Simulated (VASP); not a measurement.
Write the native input for VASP 6.6.1 that does the following.

| Property | Result |
| --- | --- |
| Task | single point |
| Functional | PBE |
| Potentials or basis | VASP PAW PBE potentials, release 64 (O, Ni) |
| Cutoff | 520 eV |
| k mesh | 8 × 8 × 8 |
| Occupations | fermi-dirac, width 0.03 eV |
| Spin | no spin polarisation |
| Dipole correction | no |
| Further INCAR settings | ALGO = Normal; EDIFF = 1e-07; NBANDS = 15 |

The structure of NiO lies in POSCAR:

```
NiO
1.0
    0.0000000000      2.0893000000      2.0893000000
    2.0893000000      0.0000000000      2.0893000000
    2.0893000000      2.0893000000      0.0000000000
O Ni
1 1
Direct
    0.5000000000      0.5000000000      0.5000000000
    0.0000000000      0.0000000000      0.0000000000
```

The input as run:

INCAR

```
PREC     = Accurate       # precision mode
ENCUT    = 520            # plane-wave cutoff, eV
EDIFF    = 1E-7           # SCF threshold, eV
ISMEAR   = -1             # smearing method
SIGMA    = 0.03           # smearing width, eV
LREAL    = F              # projectors in reciprocal space
LASPH    = T              # aspherical terms in the spheres
NELM     = 100            # most SCF steps
ALGO     = Normal         # electronic algorithm
ISIF     = 2              # what is computed and relaxed
LWAVE    = F              # write WAVECAR
LCHARG   = F              # write CHGCAR
GGA      = PE             # functional
NBANDS   = 15             # bands
```

KPOINTS

```
Automatic mesh
0
Gamma
  8 8 8
```

Potentials or basis: VASP PAW PBE potentials, release 64 (O, Ni).

Command:

```bash
$ cat potpaw_PBE.64/O/POTCAR potpaw_PBE.64/Ni/POTCAR > POTCAR
$ mpirun -np 1 vasp_std > vasp.out
```

Results of the run:

```
Pressure               : -2.1 GPa
Band gap on the k mesh : zero (band 8 reaches 9.12 eV, above the bottom of band 9 at 6.31 eV)
```

Caveat: the run has no spin polarisation; semilocal functionals often make such compounds metallic where correlation or magnetic order opens a gap, which also shifts bond lengths.

Run time: 14 s on 1 thread of AMD EPYC 7R43 64-Core Processor (Zen 3), with other jobs on the host, peak memory 0.1 GiB.
